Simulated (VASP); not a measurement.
**BeZn2Te3: single point with PBE**

The system is BeZn2Te3.

```xyz
6
Lattice="4.2427 0.0000 0.0000 -2.1213 3.6743 0.0000 0.0000 0.0000 10.6037" Properties=species:S:1:pos:R:3 pbc="T T T"
Be    0.0000    0.0000    0.0000
Zn    0.0000    2.4495    0.0000
Zn    2.1213    1.2248    0.0000
Te    0.0000    0.0000    2.4848
Te    0.0000    0.0000    8.1190
Te    0.0000    0.0000    5.3019
```

The cell was generated, and may not be a known phase.

* Program: VASP 6.6.1
* Task: single point
* Functional: PBE
* Potentials or basis: VASP PAW PBE potentials, release 64 (Be, Zn, Te)
* Cutoff: 600 eV
* k mesh: 5 × 5 × 2
* Occupations: gaussian, width 0.2 eV
* Spin: no spin polarisation
* Dipole correction: no
* Further INCAR settings: ALGO = Normal; EDIFF = 1e-06; NBANDS = 31

```yaml
Pressure: -0.1 GPa
Largest_force: 0.005 eV/Å
Band_gap_on_the_k_mesh: zero (bands 22 and 23 overlap by 1.44 eV)
```

Forces on the atoms (eV/Å):
```
Be   0.000  0.000  0.000
Zn   0.000  0.000  0.000
Zn   0.000  0.000  0.000
Te   0.000  0.000  0.005
Te   0.000  0.000 -0.005
Te   0.000  0.000  0.000
```

Stress tensor (GPa, compression positive):
```
-0.01  0.00  0.00
 0.00 -0.01  0.00
 0.00  0.00 -0.16
```

Levels at points of the mesh, in eV from the Fermi level:
```tsv
k point	band 17	band 18	band 19	band 20	band 21	band 22	band 23	band 24	band 25	band 26
(0.00, 0.00, 0.00)	-0.92	-0.29	-0.04	-0.04	0.58	0.58	0.67	2.43	2.43	2.86
(0.00, 0.00, 0.50)	-0.73	-0.73	-0.51	-0.51	1.06	1.06	2.26	2.43	2.43	2.55
```

It took 52 s on 1 thread of Intel Xeon 8481C (shared host), peak memory 0.36 GiB.

Caveat: spin-orbit coupling is left out, which moves the levels of the heavy elements.
